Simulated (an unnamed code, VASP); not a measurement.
**Se in VASP and in the unnamed code**

```
CELL_PARAMETERS angstrom
3.75605 0.00000 0.00000
-1.87802 3.25283 0.00000
0.00000 0.00000 3.88759
ATOMIC_POSITIONS crystal
Se 0.33333 0.66667 0.25000
Se 0.66667 0.33333 0.75000
```

Change from the starting cell: volume scaled by 1.06, PAW files.

Alike in both runs: task electric field gradients; functional PBE; k mesh 19 × 19 × 10; occupations fermi-dirac, width 0.03 eV; no spin polarisation.

```csv
,VASP,unnamed code
version,VASP 6.6.1,unnamed code
potentials or method,"VASP PAW PBE potentials, release 64 (Se)","PAW with the unnamed code's default frozen-core files, scalar-relativistic"
plane-wave cutoff (eV),520,420
valence electrons in the cell,12,32
```

```tsv
	VASP	unnamed code	unnamed code less VASP
pressure (GPa)	-3.4	-3.4	0.00
traceless stress, the component that is largest in VASP (GPa)	-1.23	-1.23	-0.004
size of Vzz on the site where it differs most (V/Å²)	125.6	129.0	+3.31
```

With one functional, cell and mesh, what is left measures potentials, basis and numerics. VASP's potentials hold 12 valence electrons a cell and the unnamed code's 32, so a difference there can come from the potentials and not from the codes.

Cost of the runs:

|  | VASP | unnamed code |
| --- | --- | --- |
| wall time | not given | 15 s |
| run on | 1 core | 1 thread |
| processor | virtual AMD Turin | Intel Xeon Platinum 8259CL (Skylake/Cascade Lake) |
| launch command | `mpirun -np 1 vasp_std > vasp.out` | `dft run input.yaml --threads 1 --pin off --max-ram 2048MiB --backend cpu --events-out ev --progress --plain --runs-dir out` |

Each time is that of a single run on a host shared with other jobs, which can slow it. A run may also have computed things that aren't shown. The unnamed code was a development build. These times show the scale of the cost.
